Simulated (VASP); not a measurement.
A run of VASP 6.6.1 is set up as follows.

File INCAR:

```
SYSTEM = Au
ALGO = Normal
DIPOL = 0.5 0.5 0.499
EDIFF = 1E-6
ENCUT = 520
GGA = PE
IDIPOL = 3
ISIF = 2
ISMEAR = 0
LASPH = .TRUE.
LCHARG = .FALSE.
LDIPOL = .TRUE.
LREAL = Auto
LWAVE = .FALSE.
NBANDS = 102
NELM = 80
PREC = Accurate
SIGMA = 0.1
```

Contents of KPOINTS:

```
k-points
0
G
  6 6 1
  0 0 0
```

File POSCAR:

```
Au
1.0
    5.8804601870      0.0000000000      0.0000000000
   -2.9402300935      5.0926279079      0.0000000000
    0.0000000000      0.0000000000     24.2020634554
Au
16
Direct
    0.3333333333      0.1666666667      0.3512097229
    0.3333333333      0.6666666667      0.3512097229
    0.8333333333      0.1666666667      0.3512097229
    0.8333333333      0.6666666667      0.3512097229
    0.6666666667      0.3333333333      0.4504032410
    0.6666666667      0.8333333333      0.4504032410
    0.1666666667      0.3333333333      0.4504032410
    0.1666666667      0.8333333333      0.4504032410
    0.0000000000      0.5000000000      0.5480611333
    0.0000000000      0.0000000000      0.5480611333
    0.5000000000      0.5000000000      0.5480611333
    0.5000000000      0.0000000000      0.5480611333
    0.3333333333      0.6666666667      0.6474439382
    0.3333333333      0.1666666667      0.6474439382
    0.8333333333      0.6666666667      0.6474439382
    0.8333333333      0.1666666667      0.6474439382
```

Potentials or basis: VASP PAW PBE potentials, release 64 (Au).

The run is started by

```console
$ cat potpaw_PBE.64/Au/POTCAR > POTCAR
$ mpirun -np 1 vasp_std > vasp.out
```

(1) Estimate the largest force.

(2) Predict the band gap on the k mesh.

Results:

(1) 0.011 eV/Å.

(2) zero (bands 88 and 89 overlap by 1.17 eV).

Caveat: spin-orbit coupling is left out, which moves the levels of the heavy elements.

The PBE single point behind this (16 atoms in its input) took 11 min (wall time) on one MPI rank of Intel Xeon 6975P-C (Granite Rapids). The host was shared with other jobs.
